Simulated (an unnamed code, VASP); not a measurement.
## One calculation of TePb, two programs

Contents of POSCAR:

```
TePb
1.0
    0.0000000000      3.2310000000      3.2310000000
    3.2310000000      0.0000000000      3.2310000000
    3.2310000000      3.2310000000      0.0000000000
Pb Te
1 1
Direct
    0.0000000000      0.0000000000      0.0000000000
    0.5000000000      0.5000000000      0.5000000000
```

INCAR.step1

```
PREC = Accurate
ENCUT = 520
ISMEAR = -1
SIGMA = 0.05
LREAL = False
LASPH = True
NELM = 60
NBANDS = 17
GGA = PE
ALGO = Normal
EDIFF = 1E-4
LWAVE = True
LCHARG = False
```

File INCAR.step2:

```
PREC = Accurate
ENCUT = 520
EDIFF = 1E-7
ISMEAR = -1
SIGMA = 0.05
LREAL = False
LASPH = True
NELM = 60
ALGO = Normal
ISIF = 2
LWAVE = False
LCHARG = False
METAGGA = R2SCAN
LMIXTAU = True
IVDW = 12
VDW_S6 = 1.0
VDW_S8 = 0.78981345
VDW_A1 = 0.49484001
VDW_A2 = 5.73083694
NBANDS = 17
ISTART = 1
```

KPOINTS

```
regular mesh
0
Gamma
  7 7 7
```

input.yaml

```yaml
crystal:
  lattice:
    - [0.0, 3.231, 3.231]
    - [3.231, 0.0, 3.231]
    - [3.231, 3.231, 0.0]
  atoms:
    - { symbol: Pb, position: [0.0, 0.0, 0.0] }
    - { symbol: Te, position: [0.5, 0.5, 0.5] }
hamiltonian:
  xc: r2scan
  pseudopotentials: { kind: paw }
  dispersion: d3bj
kpoints:
  mp_grid: { grid: [7, 7, 7] }
scf:
  occupations: { method: fermi_dirac, width: 0.05 }
output:
  forces: true
  stress: true
  eigenvalues: true
```

Alike in both runs: task single point; functional r2SCAN; dispersion D3(BJ); k mesh 7 × 7 × 7; occupations fermi-dirac, width 0.05 eV; no spin polarisation.

```csv
,VASP,unnamed code
version,VASP 6.6.1,unnamed code
potentials or method,"VASP PAW PBE potentials, release 64 (Pb_d, Te)",unnamed-code PAW
plane-wave cutoff (eV),520,500
valence electrons in the cell,20,30
```

|  | VASP | unnamed code | unnamed code less VASP |
| --- | --- | --- | --- |
| pressure (GPa) | 0.6 | 0.6 | 0.00 |

VASP's potentials were made for PBE, not for r2SCAN. VASP's potentials hold 20 valence electrons a cell and the unnamed code's 30, so a difference there can come from the potentials and not from the codes.

Neither program's run includes spin-orbit coupling.

Cost of the runs:

|  | VASP | unnamed code |
| --- | --- | --- |
| wall time | not given | 2.2 s |
| run on | 1 core | 2 threads |
| processor | Intel Xeon 6975P-C (Granite Rapids) | Arm Neoverse V2 |
| launch command | `mpirun -np 1 vasp_std > vasp.out` | `dft run input.yaml --threads 2 --pin off --max-ram 5120MiB --backend cpu --events-out ev --progress --plain --runs-dir out` |

Each time is that of a single run on a shared host, so it is rough. A time includes anything else that the run computed. The unnamed code was a development build. These times show the scale of the cost.
